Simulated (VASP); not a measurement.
Zn3CdTe4: single point with PBE

Zn3CdTe4:

```
Zn Cd Te
1.0
     4.33594    0.00000    0.00000
    -2.16797    3.75504    0.00000
     0.00000    0.00000   14.38639
Zn Cd Te
3 1 4
Cartesian
  0.0000 2.5034 7.1950
  2.1680 1.2517 3.7037
  2.1680 1.2517 10.6747
  0.0000 2.5034 0.0673
  0.0000 2.5034 2.8510
  0.0000 2.5034 9.8260
  2.1680 1.2517 6.3358
  2.1680 1.2517 13.2955
```

```
Program                : VASP 6.6.1
Task                   : single point
Functional             : PBE
Potentials or basis    : VASP PAW PBE potentials, release 64 (Zn, Cd, Te)
Cutoff                 : 520 eV
k mesh                 : 6 × 6 × 2
Occupations            : gaussian, width 0.02 eV
Spin                   : no spin polarisation
Dipole correction      : no
Further INCAR settings : ALGO = Normal; EDIFF = 1e-06; NBANDS = 46
```

```
Pressure               : 3.0 GPa
Largest force          : 0.011 eV/Å
Band gap on the k mesh : 0.98 eV
```

Forces on the atoms (eV/Å):
```
Zn   0.000  0.000 -0.002
Zn   0.000  0.000  0.000
Zn   0.000  0.000 -0.004
Cd   0.000  0.000  0.003
Te   0.000  0.000  0.011
Te   0.000  0.000  0.000
Te   0.000  0.000  0.002
Te   0.000  0.000 -0.010
```

Levels at points of the mesh, in eV from the valence-band top:
```csv
k point,band 33,band 34,band 35,band 36,band 37,band 38,band 39,band 40
"(0.00, 0.00, 0.00)",-0.52,-0.31,0.00,0.00,0.98,1.37,1.81,2.50
"(0.50, 0.00, 0.00)",-1.88,-1.81,-1.59,-0.92,1.85,1.90,2.14,2.64
"(0.00, 0.00, 0.50)",-0.40,-0.40,-0.05,-0.05,1.36,1.66,1.92,2.39
"(0.50, 0.00, 0.50)",-1.64,-1.61,-1.38,-1.03,1.88,1.95,1.96,2.39
```

Run time: 2.4 min on 1 thread of Intel Xeon 8481C (shared host), peak memory 0.4 GiB.

Caveat: spin-orbit coupling is left out, which moves the levels of the heavy elements. A k mesh can miss the band edges.
